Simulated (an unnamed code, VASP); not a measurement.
## One calculation of MgCd2O3, two programs

```
CELL_PARAMETERS angstrom
3.23854 0.00000 0.00000
-1.61927 2.80466 0.00000
0.00000 0.00000 16.17921
ATOMIC_POSITIONS crystal
Mg 0.00000 0.00000 0.25000
Mg 0.00000 0.00000 0.75000
Cd 0.66667 0.33333 0.41162
Cd 0.66667 0.33333 0.91162
Cd 0.33333 0.66667 0.08838
Cd 0.33333 0.66667 0.58838
O 0.33333 0.66667 0.32067
O 0.33333 0.66667 0.82067
O 0.66667 0.33333 0.17933
O 0.66667 0.33333 0.67933
O 0.00000 0.00000 0.00000
O 0.00000 0.00000 0.50000
```

Alike in both runs: task single point; functional PBE; k mesh 6 × 6 × 1; occupations gaussian, width 0.1 eV; no spin polarisation.

|  | VASP | unnamed code |
| --- | --- | --- |
| version | VASP 6.6.1 | unnamed code |
| potentials or method | VASP PAW PBE potentials, release 64 (Mg_sv, Cd_sv_GW, O) | scalar-relativistic, plane waves, PAW |
| plane-wave cutoff (eV) | 840 | 420 |
| valence electrons in the cell | 136 | 136 |

The unnamed code gave:

```
gap on the k mesh at the Fermi level (eV) : 0.60
least direct gap on the mesh (eV)         : 0.60
pressure (GPa)                            : 0.0
rms of the force components (eV/Å)        : 0.002
```

Question: What did VASP give for the same quantities?

Answer: gap on the k mesh at the Fermi level (eV): 0.60; least direct gap on the mesh (eV): 0.60; pressure (GPa): -0.2; rms of the force components (eV/Å): 0.006.

Atom by atom the forces differ by 0.005 eV/Å (rms over components).

Cost of the runs:

|  | VASP | unnamed code |
| --- | --- | --- |
| wall time | not given | 4.7 s |
| run on | 1 core | 1 thread |
| processor | Intel Xeon Platinum 8559C (Emerald Rapids) | Intel Xeon at 2.7 GHz |
| launch command | `mpirun -np 1 vasp_std > vasp.out` | `dft run input.yaml --threads 1 --pin off --max-ram 2560MiB --backend cpu --events-out ev --progress --plain --runs-dir out` |

Each time is that of a single run on a host shared with other jobs, which can slow it. A time includes anything else that the run computed. The unnamed code was a development build.
